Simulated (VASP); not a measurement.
# CO2 (Cmce) in VASP: further runs

Runs on CO2. Level: PBEsol. Tasks: relaxation of cell and atoms.

Everything below comes from runs of VASP 6.6.1. Logs are shortened: lines on timing, memory, paths and dates and some standing lists are left out, and cuts for length are marked.

## 1. The cell of the first run

The structure is orthorhombic, space group Cmce (No. 64). Conventional cell: a = 5.272 Å, b = 4.775 Å, c = 6.587 Å, α = 90.00°, β = 90.00°, γ = 90.00°. Within 1.6 Å of O (site symmetry m) lie 1 C at 1.17 Å. C (site symmetry 2/m) has 2 O at 1.17 Å within 1.6 Å.

## 2. Relaxation of cell and atoms, PBEsol, target pressure 2 GPa, at which the enthalpy is minimised

Contents of INCAR:

```
PREC = Accurate
ENCUT = 600
EDIFF = 1E-7
ISMEAR = -1
SIGMA = 0.05
LREAL = False
LASPH = True
NELM = 80
ALGO = Normal
ISIF = 3
LWAVE = False
LCHARG = False
GGA = PS
IBRION = 2
NSW = 60
EDIFFG = -0.01
PSTRESS = 20.0
```

Contents of KPOINTS:

```
regular mesh
0
Gamma
  8 8 4
```

Contents of POSCAR:

```
CO2
1.0
    2.6359112300     -2.3873781200      0.0000000000
    2.6359112300      2.3873781200      0.0000000000
    0.0000000000      0.0000000000      6.5871749100
O C
4 2
Direct
    0.3065085700      0.6934914300      0.6081566100
    0.6934914300      0.3065085700      0.3918433900
    0.1934914300      0.8065085700      0.1081566100
    0.8065085700      0.1934914300      0.8918433900
    0.5000000000      0.5000000000      0.5000000000
    0.0000000000      0.0000000000      0.0000000000
```

Potentials or basis: VASP PAW PBE potentials, release 64 (O, C).

Command:

```sh
cat potpaw_PBE.64/O/POTCAR potpaw_PBE.64/C/POTCAR > POTCAR
mpirun -np 1 vasp_std > vasp.out
```

OUTCAR:

```text
PREC = Accurate
   ENCUT = 600
   EDIFF = 1E-7
   ISMEAR = -1
   LREAL = False
   LASPH = True
   NELM = 80
   ISIF = 3
   GGA = PS
   IBRION = 2
   NSW = 60
   EDIFFG = -0.01
   PSTRESS = 20.0

 ion  position               nearest neighbor table
   1  0.307  0.693  0.608-   5 1.17
   2  0.693  0.307  0.392-   5 1.17
   3  0.193  0.807  0.108-   6 1.17
   4  0.807  0.193  0.892-   6 1.17
   5  0.500  0.500  0.500-   1 1.17   2 1.17
   6  0.000  0.000  0.000-   3 1.17   4 1.17

  LATTYP: Found a base centered orthorhombic cell.
 ALAT       =     4.7747562400
 B/A-ratio  =     1.1041029521
 C/A-ratio  =     1.3795834968

  Lattice vectors:

 A1 = (  -2.6359112300,  -2.3873781200,   0.0000000000)
 A2 = (   2.6359112300,  -2.3873781200,   0.0000000000)
 A3 = (   0.0000000000,   0.0000000000,   6.5871749100)

Analysis of symmetry for initial positions (statically):
=====================================================================
 Subroutine PRICEL returns:
 Original cell was already a primitive cell.

 Routine SETGRP: Setting up the symmetry group for a
 base centered orthorhombic supercell.

 Subroutine GETGRP returns: Found  8 space group operations
 (whereof  4 operations were pure point group operations)
 out of a pool of  8 trial point group operations.

The static configuration has the point symmetry C_2h.
 The point group associated with its full space group is D_2h.

Analysis of symmetry for dynamics (positions and initial velocities):
=====================================================================
 Subroutine PRICEL returns:
 Original cell was already a primitive cell.

 Routine SETGRP: Setting up the symmetry group for a
 base centered orthorhombic supercell.

 Subroutine GETGRP returns: Found  8 space group operations
 (whereof  4 operations were pure point group operations)
 out of a pool of  8 trial point group operations.

The dynamic configuration has the point symmetry C_2h.
 The point group associated with its full space group is D_2h.

 Subroutine INISYM returns: Found  8 space group operations
 (whereof  4 operations are pure point group operations),
 and found     1 'primitive' translations

----------------------------------------------------------------------------------------

[... 114 lines left out ...]
   EFERMI =   0.00;   METHOD = LEGACY
   ISMEAR =    -1;   SIGMA  =   0.05  broadening in eV -4-tet -1-fermi 0-gaus
   EFERMI_NEDOS =   21; number of points for ismear=-14 and -15
   IALGO  =     38    algorithm
   IMIX   =      4    mixing-type and parameters
     AMIX     =   0.40;   BMIX     =  1.00
     AMIX_MAG =   1.60;   BMIX_MAG =  1.00
  volume/ion in A,a.u.               =      13.82        93.25
  Fermi-wavevector in a.u.,A,eV,Ry     =   1.191968  2.252492 19.330976  1.420787
  Thomas-Fermi vector in A             =   2.328017
   LORBIT       =      0    0 simple, 1 ext, 2 COOP (PROOUT), +10 PAW based schemes
   GGA     = PS    functional components
   LHFCALC =     F    Hartree Fock is set to
   AEXX    =    0.0000 exact exchange contribution
   IVDW    =     0    specifies the selected vdW correction
   LEPSILON=     F    determine dielectric tensor
   LRPA    =     F    only Hartree local field effects (RPA)
 conjugate gradient relaxation of ions
 non-spin polarized calculation
  energy-cutoff  :      600.00
  volume of cell :       82.91
 maximum number of plane-waves:      2800
   NGX = 15   NGY = 15   NGZ = 27

--------------------------------------- Ionic step        1  -------------------------------------------

 number of electron      32.0000011 magnetization

 Free energy of the ion-electron system (eV)
  ---------------------------------------------------
  ext. energy  EPLUGINS =         0.00000000
  ---------------------------------------------------
  free energy    TOTEN  =       -47.60076128 eV

  energy without entropy =      -47.60076128  energy(sigma->0) =      -47.60076128

------------------------ aborting loop because EDIFF is reached ----------------------------------------

  FORCE on cell =-STRESS in cart. coord.  units (eV):
  Direction    XX          YY          ZZ          XY          YZ          ZX
  --------------------------------------------------------------------------------------
  -------------------------------------------------------------------------------------
  Total        0.3891591      2.2362735      1.3565468      0.0000000      0.0000000      0.0000000
  in kB        7.5206701     43.2169706     26.2158644      0.0000000      0.0000000      0.0000000
  external PRESSURE =       5.6511684 kB  Pullay stress =      20.0000000 kB
[... 109 lines left out ...]
  energy  without entropy=      -47.6086473753  energy(sigma->0) =      -47.60864738

  enthalpy is  TOTEN    =       -46.5726863677 eV   P V=        1.0359610077

[... ionic steps 4 to 18 ...]

--------------------------------------- Ionic step       19  -------------------------------------------

 number of electron      32.0000015 magnetization

------------------------ aborting loop because EDIFF is reached ----------------------------------------
[... 79 lines left out ...]
--------------------------------------- Ionic step       21  -------------------------------------------

 number of electron      32.0000015 magnetization

 Free energy of the ion-electron system (eV)
  ---------------------------------------------------
  ext. energy  EPLUGINS =         0.00000000
  ---------------------------------------------------
  free energy    TOTEN  =       -47.54924957 eV

  energy without entropy =      -47.54924957  energy(sigma->0) =      -47.54924957

 E-fermi :  -1.3833     XC(G=0):  -8.8763

 val. band max:       -2.3994053084   @ k =   0.5000   0.5000   0.0000
 cond. band min:       4.1079473679   @ k =   0.0000   0.0000   0.0000
 fundamental gap:      6.5073526763
 Fermi energy:        -1.3832647296

 k-point     1 :       0.0000    0.0000    0.0000
  band No.  band energies     occupation
      1     -23.3791      2.00000
      2     -23.1185      2.00000
      3     -22.0911      2.00000
      4     -21.9778      2.00000
      5      -7.8159      2.00000
      6      -7.7550      2.00000
[... 541 lines left out ...]
     19       5.2572      0.00000
     20       5.5551      0.00000

 [... further k-points ...]

------------------------ aborting loop because EDIFF is reached ----------------------------------------

  FORCE on cell =-STRESS in cart. coord.  units (eV):
  Direction    XX          YY          ZZ          XY          YZ          ZX
  --------------------------------------------------------------------------------------
  -------------------------------------------------------------------------------------
  Total        0.9052342      0.9541758      0.9292992      0.0000000      0.0000000      0.0000000
  in kB       19.3183806     20.3628321     19.8319476      0.0000000      0.0000000      0.0000000
  external PRESSURE =      -0.1622799 kB  Pullay stress =      20.0000000 kB
[... 25 lines left out ...]
  energy  without entropy=      -47.5492495660  energy(sigma->0) =      -47.54924957

  enthalpy is  TOTEN    =       -46.6120756030 eV   P V=        0.9371739630

 reached required accuracy - stopping structural energy minimisation
```

OSZICAR:

```text
N       E                     dE             d eps       ncg     rms          rms(c)
DAV:   1     0.212218932023E+03    0.21222E+03   -0.18621E+04  2520   0.165E+03
[... 199 lines left out ...]
       N       E                     dE             d eps       ncg     rms          rms(c)
DAV:   1    -0.475495712389E+02   -0.23073E-03   -0.11722E-01  2520   0.294E+00    0.140E-01
DAV:   2    -0.475493777785E+02    0.19346E-03   -0.22821E-03  2780   0.396E-01    0.732E-02
DAV:   3    -0.475492593047E+02    0.11847E-03   -0.19118E-04  2964   0.115E-01    0.265E-02
DAV:   4    -0.475492501558E+02    0.91490E-05   -0.29559E-05  3044   0.442E-02    0.892E-03
DAV:   5    -0.475492495263E+02    0.62951E-06   -0.32429E-06  2844   0.137E-02    0.205E-03
DAV:   6    -0.475492495660E+02   -0.39763E-07   -0.19080E-07  1772   0.386E-03
  21 F= -.46612076E+02 E0= -.46612076E+02  d E =-.100715E-04
```

It took 32 min on 1 thread of Intel Xeon 8259CL, shared host; peak memory 0.26 GiB.

Results:

```yaml
Free_energy: -47.5492 eV
Relaxed_volume: 12.51 Å³/atom
Relaxed_cell: a = 3.462 Å, b = 3.462 Å, c = 6.295 Å, α = 90.00°, β = 90.00°, γ = 84.17°
Space_group_after_relaxing_to_0.1_Å: Cmce (No. 64)
Energy_change_on_relaxing_the_run_minimises_the_enthalpy: +8.6 meV/atom
Ionic_steps: 21
Pressure_after_relaxing: 2.0 GPa
Largest_force_after_relaxing: 0.010 eV/Å
Band_gap_on_the_k_mesh: 6.51 eV (least direct gap 7.18 eV)
```

Forces on the atoms (eV/Å):
```
O    0.000  0.010 -0.003
O    0.000 -0.010  0.003
O    0.000 -0.010 -0.003
O    0.000  0.010  0.003
C    0.000  0.000  0.000
C    0.000  0.000  0.000
```

Step by step:
```csv
step,energy change (eV),largest force (eV/Å),pressure (GPa),volume (Å³)
1,0.0000,0.6385,2.57,82.91
2,0.2046,3.1000,-8.75,83.49
3,-0.0079,0.0176,0.72,82.99
4,-0.0079,0.0335,0.77,82.99
5,-0.0033,0.0337,0.88,81.99
6,0.0146,0.0438,1.32,79.03
7,0.0767,0.0994,2.72,73.33
8,0.0526,0.0903,2.23,75.10
9,0.0786,1.0717,-1.52,74.85
10,0.0527,0.0059,1.95,75.08
11,0.0537,0.0076,1.95,74.98
12,0.0569,0.0206,1.98,74.69
13,0.0644,0.0482,2.06,74.11
14,0.0594,0.0285,2.01,74.49
15,0.0612,0.2404,2.90,74.42
16,0.0594,0.0153,2.12,74.48
17,0.0579,0.0126,2.09,74.59
18,0.0536,0.0126,1.97,74.92
19,0.0516,0.0183,1.91,75.07
20,0.0514,0.1277,2.37,75.11
21,0.0515,0.0099,1.98,75.08
```

Final structure:
```yaml
crystal:
  lattice:
    - [2.56953, -2.32064, 0.00000]
    - [2.56953, 2.32064, 0.00000]
    - [0.00000, 0.00000, 6.29520]
  atoms:
    - { symbol: O, position: [0.29674, 0.70326, 0.61036] }
    - { symbol: O, position: [0.70326, 0.29674, 0.38964] }
    - { symbol: O, position: [0.20326, 0.79674, 0.11036] }
    - { symbol: O, position: [0.79674, 0.20326, 0.88964] }
    - { symbol: C, position: [0.50000, 0.50000, 0.50000] }
    - { symbol: C, position: [0.00000, 0.00000, 0.00000] }
```

Caveat: the cell is relaxed towards a set pressure, so the run minimises the enthalpy, not the energy; this functional lacks dispersion, which holds the molecules together, so the pressure and a relaxed volume are unreliable; the PAW data sets were made with another functional, which shifts forces and pressure a little.

## 3. Relaxation of cell and atoms, PBEsol, target pressure 5 GPa, at which the enthalpy is minimised

Changes to INCAR since step 2:

```diff
@@ -7,3 +7,3 @@
 LASPH = True
-NELM = 80
+NELM = 100
 ALGO = Normal
@@ -16,2 +16,2 @@
 EDIFFG = -0.01
-PSTRESS = 20.0
+PSTRESS = 50.0
```

Contents of KPOINTS:

```
Automatic mesh
0
Gamma
  8 8 4
```

POSCAR is that of step 2.

Potentials or basis: VASP PAW PBE potentials, release 64 (O, C).

Command:

```sh
cat potpaw_PBE.64/O/POTCAR potpaw_PBE.64/C/POTCAR > POTCAR
mpirun -np 1 vasp_std > vasp.out
```

Wall time 41 min (1 thread of Intel Xeon 8259CL, shared host); peak memory 0.27 GiB.

It converged, with:

```
Free energy                                                : -47.3763 eV
Relaxed volume                                             : 11.10 Å³/atom
Relaxed cell                                               : a = 3.306 Å, b = 3.306 Å, c = 6.121 Å, α = 90.00°, β = 90.00°, γ = 84.71°
Space group after relaxing (to 0.1 Å)                      : Cmce (No. 64)
Energy change on relaxing (the run minimises the enthalpy) : +37.4 meV/atom
Ionic steps                                                : 27
Pressure after relaxing                                    : 5.0 GPa
Largest force after relaxing                               : 0.003 eV/Å
Band gap on the k mesh                                     : 6.23 eV (least direct gap 7.13 eV)
```

Forces in eV/Å, atoms in the order of the input:
```
O    0.000  0.003  0.001
O    0.000 -0.003 -0.001
O    0.000 -0.003  0.001
O    0.000  0.003 -0.001
C    0.000  0.000  0.000
C    0.000  0.000  0.000
```

The path:
| step | energy change (eV) | largest force (eV/Å) | pressure (GPa) | volume (Å³) |
| --- | --- | --- | --- | --- |
| 1 | 0.0000 | 0.6385 | 2.57 | 82.91 |
| 2 | 0.0751 | 1.8247 | -4.66 | 80.41 |
| 3 | 0.0070 | 0.6553 | -1.15 | 81.64 |
| 4 | 0.0131 | 0.6214 | -0.92 | 80.41 |
| 5 | 0.0392 | 0.5053 | -0.04 | 76.81 |
| 6 | 0.1408 | 0.2201 | 2.73 | 69.94 |
| 7 | 0.7184 | 0.5458 | 14.92 | 57.42 |
| 8 | 0.2025 | 0.1646 | 5.13 | 67.49 |
| 9 | 0.2242 | 0.1962 | 5.61 | 66.77 |
| 10 | 0.2376 | 0.2220 | 4.32 | 66.36 |
| 11 | 0.2288 | 0.0232 | 5.08 | 66.60 |
| 12 | 0.2280 | 0.0211 | 5.05 | 66.62 |
| 13 | 0.2255 | 0.0145 | 5.00 | 66.68 |
| 14 | 0.2208 | 0.0142 | 4.89 | 66.81 |
| 15 | 0.2125 | 0.0436 | 4.67 | 67.05 |
| 16 | 0.2149 | 0.1537 | 5.37 | 66.98 |
| 17 | 0.2132 | 0.0414 | 4.92 | 67.03 |
| 18 | 0.2146 | 0.0390 | 4.93 | 66.97 |
| 19 | 0.2189 | 0.0321 | 4.98 | 66.82 |
| 20 | 0.2280 | 0.0222 | 5.08 | 66.52 |
| 21 | 0.2317 | 0.0207 | 5.12 | 66.40 |
| 22 | 0.2293 | 0.0881 | 4.77 | 66.47 |
| 23 | 0.2299 | 0.0666 | 4.87 | 66.45 |
| 24 | 0.2297 | 0.0632 | 4.87 | 66.46 |
| 25 | 0.2289 | 0.0537 | 4.89 | 66.48 |
| 26 | 0.2273 | 0.0347 | 4.93 | 66.53 |
| 27 | 0.2244 | 0.0034 | 5.01 | 66.62 |

Final structure:
```cif
data_structure
_symmetry_space_group_name_H-M 'P 1'
_symmetry_Int_Tables_number 1
_cell_length_a 3.3061
_cell_length_b 3.3061
_cell_length_c 6.1208
_cell_angle_alpha 90.000
_cell_angle_beta 90.000
_cell_angle_gamma 84.706
_cell_volume 66.62
loop_
_atom_site_label
_atom_site_type_symbol
_atom_site_fract_x
_atom_site_fract_y
_atom_site_fract_z
_atom_site_occupancy
O1 O 0.28850 0.71150 0.61339 1
O2 O 0.71150 0.28850 0.38661 1
O3 O 0.21150 0.78850 0.11339 1
O4 O 0.78850 0.21150 0.88661 1
C1 C 0.50000 0.50000 0.50000 1
C2 C 0.00000 0.00000 0.00000 1
```

Levels at points of the mesh, in eV from the valence-band top:
| k point | band 14 | band 15 | band 16 | band 17 | band 18 | band 19 |
| --- | --- | --- | --- | --- | --- | --- |
| (0.00, 0.00, 0.00) | -1.52 | -0.92 | -0.90 | 6.23 | 6.63 | 7.04 |
| (0.50, 0.00, 0.00) | -1.06 | -0.42 | -0.42 | 6.94 | 6.94 | 8.39 |
| (0.50, 0.50, 0.00) | -1.11 | -0.57 | 0.00 | 7.27 | 8.82 | 8.93 |
| (0.00, 0.00, 0.50) | -1.22 | -1.18 | -1.18 | 6.71 | 6.71 | 7.66 |
| (0.50, 0.00, 0.50) | -1.19 | -0.37 | -0.37 | 7.07 | 7.07 | 8.47 |
| (0.50, 0.50, 0.50) | -1.15 | -0.51 | -0.51 | 8.15 | 8.15 | 8.86 |

Caveat: the cell is relaxed towards a set pressure, so the run minimises the enthalpy, not the energy; the volume moved by over 15 % at a fixed basis, so the end points are rough; this functional lacks dispersion, which holds the molecules together, so the pressure and a relaxed volume are unreliable; the PAW data sets were made with another functional, which shifts forces and pressure a little. A k mesh can miss the band edges.
